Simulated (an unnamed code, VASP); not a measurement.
Be4ZnSe in VASP and in the unnamed code

```
CELL_PARAMETERS angstrom
3.65000 0.00000 0.00000
0.00000 3.65000 0.00000
0.00000 0.00000 5.14000
ATOMIC_POSITIONS crystal
Be 0.00000 0.50000 0.75000
Be 0.50000 0.00000 0.75000
Be 0.00000 0.50000 0.25000
Be 0.50000 0.00000 0.25000
Zn 0.50000 0.50000 0.50000
Se 0.00000 0.00000 0.00000
```

Alike in both runs: task relaxation of cell and atoms; functional PBE; k mesh 5 × 5 × 3; occupations gaussian, width 0.2 eV; no spin polarisation.

|  | VASP | unnamed code |
| --- | --- | --- |
| version | VASP 6.6.1 | unnamed code |
| potentials or method | VASP PAW PBE potentials, release 64 (Be, Zn, Se), cutoff 600 eV | scalar-relativistic, plane waves, PAW |
| valence electrons in the cell | 26 | 36 |

|  | VASP | unnamed code | unnamed code less VASP |
| --- | --- | --- | --- |
| gap on the k mesh at the Fermi level, each at its own relaxed structure (eV) | none | none | - |
| relaxed volume (Å³/atom) | 13.27 | 13.13 | -0.141 |
| relaxed length of the cell vector where the two differ most in proportion (Å) | 3.719 | 3.706 | -0.0135 |

A gap of «none» marks a metal or a gap that the smearing closes. VASP's potentials hold 26 valence electrons a cell and the unnamed code's 36, so a difference there can come from the potentials and not from the codes.

The k mesh is coarse, so the values compare programs but aren't converged. Noted on VASP's run: the volume moved by over 15 %.

Time and hardware:

|  | VASP | unnamed code |
| --- | --- | --- |
| wall time | not given | 32 s |
| run on | 1 core | 1 thread |
| processor | Intel Xeon 6975P-C (Granite Rapids) | Intel Xeon at 2.5 GHz (Skylake/Cascade Lake) |
| launch command | `mpirun -np 1 vasp_std > vasp.out` | `dft run input.yaml --threads 1 --pin off --max-ram 2560MiB --backend cpu --events-out ev --progress --plain --runs-dir out` |

Each run was timed once on a host shared with other jobs, which can slow it. The unnamed code's time covers its whole relaxation, of 8 steps. The unnamed code was a development build.
